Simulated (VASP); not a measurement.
# TaBiO in VASP: further runs

TaBiO is run at these levels: PBE; tasks: single point, relaxation of cell and atoms.

Program: VASP 6.6.1. These are calculated values, not measurements. Logs are shortened: lines on timing, memory, paths and dates and some standing lists are left out, and cuts for length are marked.

### 1 The cell of the first run

The typed cell holds 3 atoms: a = 4.028 Å, b = 4.028 Å, c = 4.392 Å, α = 90.00°, β = 90.00°, γ = 90.04°.

The cell was generated, and may not be a known phase.

### 2 Single point, PBE

INCAR reads:

```
PREC = Accurate ; ENCUT = 600
EDIFF = 1E-6 ; ISMEAR = 0
SIGMA = 0.15 ; LREAL = False
LASPH = True ; NELM = 120
ALGO = Normal ; ISIF = 2
LWAVE = False ; LCHARG = False
GGA = PE ; NBANDS = 23
GGA_COMPAT = False
```

KPOINTS reads:

```
regular mesh
0
Gamma
  4 4 3
```

POSCAR reads:

```
TaBiO
1.0
    2.8472751595     -2.8490625190      0.0000000000
    2.8472751595      2.8490625190      0.0000000000
    0.0000000000      0.0000000000      4.3924042660
Ta Bi O
1 1 1
Direct
    0.0000000000      0.0000000000      0.5000000000
    0.5000000000      0.5000000000      0.5000000000
    0.5000000000      0.5000000000      0.0000000000
```

Potentials or basis: VASP PAW PBE potentials, release 64 (Ta_pv, Bi_d, O).

Run with:

```bash
cat potpaw_PBE.64/Ta_pv/POTCAR potpaw_PBE.64/Bi_d/POTCAR potpaw_PBE.64/O/POTCAR > POTCAR
mpirun -np 1 vasp_std > vasp.out
```

OUTCAR:

```text
PREC = Accurate
   ENCUT = 600
   EDIFF = 1E-6
   ISMEAR = 0
   LREAL = False
   LASPH = True
   NELM = 120
   ISIF = 2
   GGA = PE

 ion  position               nearest neighbor table
   1  0.000  0.000  0.500-   2 2.85   2 2.85   2 2.85   2 2.85
   2  0.500  0.500  0.500-   3 2.20   3 2.20   1 2.85   1 2.85   1 2.85   1 2.85
   3  0.500  0.500  0.000-   2 2.20   2 2.20

  LATTYP: Found a base centered orthorhombic cell.
 ALAT       =     5.6945503190
 B/A-ratio  =     1.0006277439
 C/A-ratio  =     0.7713347007

  Lattice vectors:

 A1 = (   2.8472751595,  -2.8490625190,   0.0000000000)
 A2 = (   2.8472751595,   2.8490625190,   0.0000000000)
 A3 = (   0.0000000000,   0.0000000000,   4.3924042660)

Analysis of symmetry for initial positions (statically):
=====================================================================
 Subroutine PRICEL returns:
 Original cell was already a primitive cell.

 Routine SETGRP: Setting up the symmetry group for a
 base centered orthorhombic supercell.

 Subroutine GETGRP returns: Found  8 space group operations
 (whereof  8 operations were pure point group operations)
 out of a pool of  8 trial point group operations.

The static configuration has the point symmetry D_2h.

Analysis of symmetry for dynamics (positions and initial velocities):
=====================================================================
 Subroutine PRICEL returns:
 Original cell was already a primitive cell.

 Routine SETGRP: Setting up the symmetry group for a
 base centered orthorhombic supercell.

 Subroutine GETGRP returns: Found  8 space group operations
 (whereof  8 operations were pure point group operations)
 out of a pool of  8 trial point group operations.

The dynamic configuration has the point symmetry D_2h.

 Subroutine INISYM returns: Found  8 space group operations
 (whereof  8 operations are pure point group operations),
 and found     1 'primitive' translations

----------------------------------------------------------------------------------------

                                     Primitive cell

  volume of cell :      71.2629

  direct lattice vectors                    reciprocal lattice vectors
     2.847275160 -2.849062519  0.000000000     0.175606491 -0.175496324  0.000000000
     2.847275160  2.849062519  0.000000000     0.175606491  0.175496324  0.000000000
     0.000000000  0.000000000  4.392404266     0.000000000  0.000000000  0.227665747

  length of vectors
     4.027919199  4.027919199  4.392404266     0.248267194  0.248267194  0.227665747

  position of ions in fractional coordinates (direct lattice)
     0.000000000  0.000000000  0.500000000
     0.500000000  0.500000000  0.500000000
     0.500000000  0.500000000  0.000000000

  ion indices of the primitive-cell ions
   primitive index   ion index
                 1           1
                 2           2
                 3           3

----------------------------------------------------------------------------------------

 KPOINTS: regular mesh

Automatic generation of k-mesh.
 Grid dimensions read from file:
 generate k-points for:    4    4    3

 Generating k-lattice:

  Cartesian coordinates                     Fractional coordinates (reciprocal lattice)
     0.043901623 -0.043874081  0.000000000     0.250000000  0.000000000  0.000000000
     0.043901623  0.043874081  0.000000000     0.000000000  0.250000000  0.000000000
     0.000000000  0.000000000  0.075888582     0.000000000  0.000000000  0.333333333

  Length of vectors
     0.062066798  0.062066798  0.075888582

  Shift w.r.t. Gamma in fractional coordinates (k-lattice)
     0.000000000  0.000000000  0.000000000

 Subroutine IBZKPT returns following result:
 ===========================================

 Found     14 irreducible k-points:

 Following reciprocal coordinates:
            Coordinates               Weight
  0.000000  0.000000  0.000000      1.000000
  0.250000 -0.000000  0.000000      4.000000
  0.500000 -0.000000  0.000000      2.000000
  0.250000  0.250000  0.000000      2.000000
  0.500000  0.250000  0.000000      4.000000
 -0.250000  0.250000  0.000000      2.000000
  0.500000  0.500000  0.000000      1.000000
  0.000000  0.000000  0.333333      2.000000
  0.250000 -0.000000  0.333333      8.000000
  0.500000 -0.000000  0.333333      4.000000
  0.250000  0.250000  0.333333      4.000000
  0.500000  0.250000  0.333333      8.000000
 -0.250000  0.250000  0.333333      4.000000
  0.500000  0.500000  0.333333      2.000000
   k-points           NKPTS =     14   k-points in BZ     NKDIM =     14   number of bands    NBANDS=     23
   number of dos      NEDOS =    301   number of ions     NIONS =      3
   total plane-waves  NPLWV =  36864
   dimension x,y,z NGX =    32 NGY =   32 NGZ =   36
   dimension x,y,z NGXF=    64 NGYF=   64 NGZF=   72
   ions per type =               1   1   1
   NGX,Y,Z   is equivalent  to a cutoff of  13.21, 13.21, 13.63 a.u.
   NGXF,Y,Z  is equivalent  to a cutoff of  26.41, 26.41, 27.25 a.u.
 SYSTEM =  unknown system
   PREC   = accura    normal or accurate (medium, high low for compatibility)
   ISTART =      0    job   : 0-new  1-cont  2-samecut
   ICHARG =      2    charge: 1-file 2-atom 10-const
   ISPIN  =      1    spin polarized calculation?
   LNONCOLLINEAR =      F non collinear calculations
   LSORBIT =      F    spin-orbit coupling
   LASPH  =      T    aspherical Exc in radial PAW
   ENCUT  =  600.0 eV  44.10 Ry    6.64 a.u.   8.04  8.04  8.77*2*pi/ulx,y,z
   NELM   =    120;   NELMIN=  2; NELMDL= -5     # of ELM steps
   EDIFF  = 0.1E-05   stopping-criterion for ELM
   LREAL  =      F    real-space projection
   EDIFFG = 0.1E-04   stopping-criterion for IOM
   NSW    =      0    number of steps for IOM
   IBRION =     -1    ionic relax: 0-MD 1-quasi-New 2-CG
   NFREE  =      0    steps in history (QN), initial steepest desc. (CG)
   ISIF   =      2    stress and relaxation
   ISYM   =      2    0-nonsym 1-usesym 2-fastsym
   POTIM  = 0.5000    time-step for ionic-motion
   TEBEG  =    0.0;   TEEND  =   0.0 temperature during run
   PSTRESS=    0.0 pullay stress
   NELECT =      32.0000    total number of electrons
   NUPDOWN=      -1.0000    fix difference up-down
   EMIN   =  10.00;   EMAX   =-10.00  energy-range for DOS
   EFERMI =   0.00;   METHOD = LEGACY
   ISMEAR =     0;   SIGMA  =   0.15  broadening in eV -4-tet -1-fermi 0-gaus
   EFERMI_NEDOS =   21; number of points for ismear=-14 and -15
   IALGO  =     38    algorithm
   IMIX   =      4    mixing-type and parameters
     AMIX     =   0.40;   BMIX     =  1.00
     AMIX_MAG =   1.60;   BMIX_MAG =  1.00
  volume/ion in A,a.u.               =      23.75       160.30
  Fermi-wavevector in a.u.,A,eV,Ry     =   1.253633  2.369022 21.382841  1.571595
  Thomas-Fermi vector in A             =   2.387476
   LORBIT       =      0    0 simple, 1 ext, 2 COOP (PROOUT), +10 PAW based schemes
   GGA     = PE    functional components
   LHFCALC =     F    Hartree Fock is set to
   AEXX    =    0.0000 exact exchange contribution
   IVDW    =     0    specifies the selected vdW correction
   LEPSILON=     F    determine dielectric tensor
   LRPA    =     F    only Hartree local field effects (RPA)
 non-spin polarized calculation
 Gauss-broadening in eV      SIGMA  =   0.15
  energy-cutoff  :      600.00
  volume of cell :       71.26
 maximum number of plane-waves:      2416
   NGX = 17   NGY = 17   NGZ = 17

 number of electron      32.0000002 magnetization

 Free energy of the ion-electron system (eV)
  ---------------------------------------------------
  ext. energy  EPLUGINS =         0.00000000
  ---------------------------------------------------
  free energy    TOTEN  =       -17.00184984 eV

  energy without entropy =      -16.94202205  energy(sigma->0) =      -16.97193595

 E-fermi :   4.3622     XC(G=0):  -9.8644

 val. band max:        4.3527556769   @ k =   0.2500  -0.0000   0.0000
 cond. band min:       4.4026069588   @ k =   0.5000  -0.0000   0.0000
 fundamental gap:      0.0498512819
 Fermi energy:         4.3622126101

 k-point     1 :       0.0000    0.0000    0.0000
  band No.  band energies     occupation
      1     -31.3518      2.00000
      2     -31.2283      2.00000
      3     -31.2277      2.00000
      4     -18.4634      2.00000
      5     -18.3768      2.00000
      6     -18.2836      2.00000
[... 15 lines left out ...]
     22       8.3519      0.00000
     23      13.8089      0.00000

 k-point     2 :       0.2500   -0.0000    0.0000
  band No.  band energies     occupation
      1     -31.3513      2.00000
      2     -31.2431      2.00000
      3     -31.2312      2.00000
      4     -18.4508      2.00000
      5     -18.3497      2.00000
      6     -18.2629      2.00000
[... 15 lines left out ...]
     22       9.3761      0.00000
     23      12.5845      0.00000

 k-point     3 :       0.5000   -0.0000    0.0000
  band No.  band energies     occupation
      1     -31.3507      2.00000
      2     -31.2581      2.00000
      3     -31.2344      2.00000
      4     -18.4387      2.00000
      5     -18.3224      2.00000
      6     -18.2418      2.00000
[... 15 lines left out ...]
     22      11.4376      0.00000
     23      11.8477      0.00000
[... 235 lines left out ...]
 k-point    13 :      -0.2500    0.2500    0.3333
  band No.  band energies     occupation
      1     -31.3541      2.00000
      2     -31.2461      2.00000
      3     -31.2377      2.00000
      4     -18.3580      2.00000
      5     -18.3038      2.00000
      6     -18.2449      2.00000
[... 15 lines left out ...]
     22      10.8303      0.00000
     23      10.9456      0.00000

 k-point    14 :       0.5000    0.5000    0.3333
  band No.  band energies     occupation
      1     -31.3524      2.00000
      2     -31.2482      2.00000
      3     -31.2475      2.00000
      4     -18.3852      2.00000
      5     -18.3090      2.00000
      6     -18.2116      2.00000
[... 15 lines left out ...]
     22       8.8515      0.00000
     23       9.5243      0.00000

------------------------ aborting loop because EDIFF is reached ----------------------------------------

  FORCE on cell =-STRESS in cart. coord.  units (eV):
  Direction    XX          YY          ZZ          XY          YZ          ZX
  --------------------------------------------------------------------------------------
  -------------------------------------------------------------------------------------
  Total        0.2295566      0.1788003      0.2838510      0.0000000      0.0000000      0.0000000
  in kB        5.1610334      4.0198982      6.3817128      0.0000000      0.0000000      0.0000000
  external PRESSURE =       5.1875481 kB  Pullay stress =       0.0000000 kB

 VOLUME and BASIS-vectors are now :
 -----------------------------------------------------------------------------
  energy-cutoff  :      600.00
  volume of cell :       71.26
      direct lattice vectors                 reciprocal lattice vectors
     2.847275160 -2.849062519  0.000000000     0.175606491 -0.175496324  0.000000000
     2.847275160  2.849062519  0.000000000     0.175606491  0.175496324  0.000000000
     0.000000000  0.000000000  4.392404266     0.000000000  0.000000000  0.227665747

 POSITION                                       TOTAL-FORCE (eV/Angst)
 -----------------------------------------------------------------------------------
      0.00000      0.00000      2.19620        -0.000000     -0.000000      0.000000
      2.84728      0.00000      2.19620         0.000000     -0.000000      0.000000
      2.84728      0.00000      0.00000         0.000000      0.000000      0.000000
 -----------------------------------------------------------------------------------
    total drift:                               -0.000000     -0.000000     -0.000000

  FREE ENERGIE OF THE ION-ELECTRON SYSTEM (eV)
  ---------------------------------------------------
  free  energy   TOTEN  =       -17.0018498421 eV

  energy  without entropy=      -16.9420220492  energy(sigma->0) =      -16.97193595
```

Wall time 16 s (1 thread of Intel Xeon 6975P-C (Granite Rapids), shared host); peak memory 0.2 GiB.

What came out:

| Item | Value |
| --- | --- |
| Free energy | -17.0018 eV |
| Pressure | 0.5 GPa |
| Band gap on the k mesh | zero (bands 16 and 17 overlap by 0.36 eV) |

Stress tensor (GPa, compression positive):
```
0.52 0.00 0.00
0.00 0.40 0.00
0.00 0.00 0.64
```

Levels at points of the mesh, in eV from the Fermi level:
| k point | band 12 | band 13 | band 14 | band 15 | band 16 | band 17 | band 18 | band 19 | band 20 | band 21 |
| --- | --- | --- | --- | --- | --- | --- | --- | --- | --- | --- |
| (0.00, 0.00, 0.00) | -2.58 | -2.58 | -1.59 | -1.14 | 0.19 | 0.56 | 0.57 | 1.50 | 1.50 | 2.51 |
| (0.50, 0.00, 0.00) | -5.39 | -3.60 | -1.87 | -0.95 | 0.04 | 0.06 | 0.57 | 0.57 | 4.14 | 5.46 |
| (0.50, 0.50, 0.00) | -4.11 | -4.11 | -0.93 | -0.38 | -0.38 | -0.12 | -0.12 | 0.68 | 1.14 | 2.57 |

Caveat: the k points lie up to 0.48 Å⁻¹ apart; spin-orbit coupling is left out, which moves the levels of the heavy elements.

### 3 Relaxation of cell and atoms, PBE

This run uses another cell than the first one, of 23.44 Å³/atom.

INCAR reads:

```
SYSTEM = TaBiO
  ALGO = Normal
  EDIFF = 1E-7
  EDIFFG = -0.08
  ENCUT = 600
  GGA = PE
  GGA_COMPAT = .False.
  IBRION = 2
  ISIF = 3
  ISMEAR = 0
  LASPH = .True.
  LCHARG = .False.
  LREAL = .False.
  LWAVE = .False.
  NELM = 120
  NELMIN = 4
  NSW = 36
  PREC = Accurate
  SIGMA = 0.15
```

KPOINTS reads:

```
k-points
0
Gamma
  4 4 3
  0 0 0
```

POSCAR reads:

```
TaBiO
1.0
    3.9559782400      0.0000000000      0.0000000000
    0.0000000000      3.9559782400      0.0000000000
    0.0000000000      0.0000000000      4.4937496800
Ta Bi O
1 1 1
Direct
    0.0000000000      0.0000000000      0.0000000000
    0.0000000000      0.0000000000      0.5000000000
    0.5000000000      0.5000000000      0.5000000000
```

Potentials or basis: VASP PAW PBE potentials, release 64 (Ta_pv, Bi_d, O).

Run with:

```bash
cat potpaw_PBE.64/Ta_pv/POTCAR potpaw_PBE.64/Bi_d/POTCAR potpaw_PBE.64/O/POTCAR > POTCAR
mpirun -np 1 vasp_std > vasp.out
```

It took 2.9 min on 1 thread of Intel Xeon (Emerald Rapids), shared host; peak memory 0.21 GiB.

Results (log left out):

```
Free energy                           : -18.3889 eV
Relaxed volume                        : 21.19 Å³/atom
Relaxed cell                          : a = 3.269 Å, b = 3.269 Å, c = 5.948 Å, α = 90.00°, β = 90.00°, γ = 90.00°
Space group after relaxing (to 0.1 Å) : P4/mmm (No. 123)
Energy gained by relaxing             : 2261.4 meV/atom
Ionic steps                           : 8
Pressure after relaxing               : 0.0 GPa
Band gap on the k mesh                : zero (bands 16 and 17 overlap by 0.78 eV)
```

Stress tensor (GPa, compression positive):
```
-0.24  0.00  0.00
 0.00 -0.24  0.00
 0.00  0.00  0.32
```

The path:
```
step  energy change (eV)  largest force (eV/Å)  pressure (GPa)  volume (Å³)
   1              0.0000                0.0000           27.27        70.33
   2             -3.1405                0.0000          -19.48       101.19
   3             -4.9413                0.0000          -15.33        86.97
   4             -4.9541                0.0000          -14.88        86.28
   5             -4.9481                0.0000          -13.72        84.82
   6             -6.7792                0.0000            0.74        63.28
   7             -6.7829                0.0000           -0.53        63.95
   8             -6.7842                0.0000           -0.05        63.57
```

Final structure:
```
CELL_PARAMETERS angstrom
3.26936 0.00000 0.00000
0.00000 3.26936 0.00000
0.00000 0.00000 5.94780
ATOMIC_POSITIONS crystal
Ta 0.00000 0.00000 0.00000
Bi 0.00000 0.00000 0.50000
O 0.50000 0.50000 0.50000
```

Levels at points of the mesh, in eV from the Fermi level:
```tsv
k point	band 12	band 13	band 14	band 15	band 16	band 17	band 18	band 19	band 20
(0.00, 0.00, 0.00)	-4.55	-4.55	-3.89	-1.24	0.54	1.02	1.74	1.74	3.02
(0.50, 0.00, 0.00)	-2.96	-1.92	-1.36	-1.03	-0.80	-0.16	1.47	2.02	2.25
(0.50, 0.50, 0.00)	-7.07	-2.69	-1.46	-0.37	-0.37	0.60	1.84	3.17	3.17
```

Caveat: the k points lie up to 0.48 Å⁻¹ apart in the final cell, too coarse for converged energies and pressures of a metal; a cell axis changed by over 15 % at a fixed basis, so the end point is rough; spin-orbit coupling is left out, which moves the levels of the heavy elements.

The gap in the log of VASP goes by the Fermi energy; the results here count the filled bands.